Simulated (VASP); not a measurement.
Set up this calculation in VASP 6.6.1, as the native input.

```yaml
Task: single point
Functional: r2SCAN
Potentials_or_basis: VASP PAW PBE potentials, release 64 (Li_sv)
Cutoff: 520 eV
k_mesh: 13 × 13 × 13
Occupations: fermi-dirac, width 0.1 eV
Spin: no spin polarisation
Dipole_correction: no
Further_INCAR_settings: ALGO = Normal; EDIFF = 1e-06; NBANDS = 8
```

Li:

```xyz
1
Lattice="2.8715 0.0000 0.0000 0.0000 2.8715 0.0000 0.0000 0.0000 2.8715" Properties=species:S:1:pos:R:3 pbc="T T T"
Li    0.0000    0.0000    0.0000
```

This isn't the form of Li at room conditions, which is bcc.

One way to write it, as run:

POSCAR

```
Li
1.0
    2.8714569654      0.0000000000      0.0000000000
    0.0000000000      2.8714569654      0.0000000000
    0.0000000000      0.0000000000      2.8714569654
Li
1
Direct
    0.0000000000      0.0000000000      0.0000000000
```

INCAR.step1

```
SYSTEM = Li
PREC = Accurate ; ENCUT = 520
ISMEAR = -1 ; SIGMA = 0.1
LREAL = .FALSE. ; LASPH = .TRUE.
NELM = 80 ; NBANDS = 8
GGA = PE ; ALGO = Normal
EDIFF = 1E-4 ; LWAVE = .TRUE.
LCHARG = .FALSE.
```

INCAR.step2

```
SYSTEM = Li
PREC = Accurate ; ENCUT = 520
EDIFF = 1E-6 ; ISMEAR = -1
SIGMA = 0.1 ; LREAL = .FALSE.
LASPH = .TRUE. ; NELM = 80
ALGO = Normal ; ISIF = 2
LWAVE = .FALSE. ; LCHARG = .FALSE.
METAGGA = R2SCAN ; LMIXTAU = .TRUE.
NBANDS = 8 ; ISTART = 1
```

KPOINTS

```
regular mesh
0
G
  13 13 13
  0 0 0
```

Potentials or basis: VASP PAW PBE potentials, release 64 (Li_sv).

The run is started by

```sh
$ cat potpaw_PBE.64/Li_sv/POTCAR > POTCAR
$ cp INCAR.step1 INCAR
$ mpirun -np 1 vasp_std > vasp.out
$ cp INCAR.step2 INCAR
$ mpirun -np 1 vasp_std > vasp.out
```

Results of the run:

```json
{
  "Band gap on the k mesh": "zero (an odd number of electrons rules out a gap without spin polarisation)"
}
```

It took 41 s on 1 thread of Intel Xeon 8481C (shared host), peak memory 0.14 GiB.
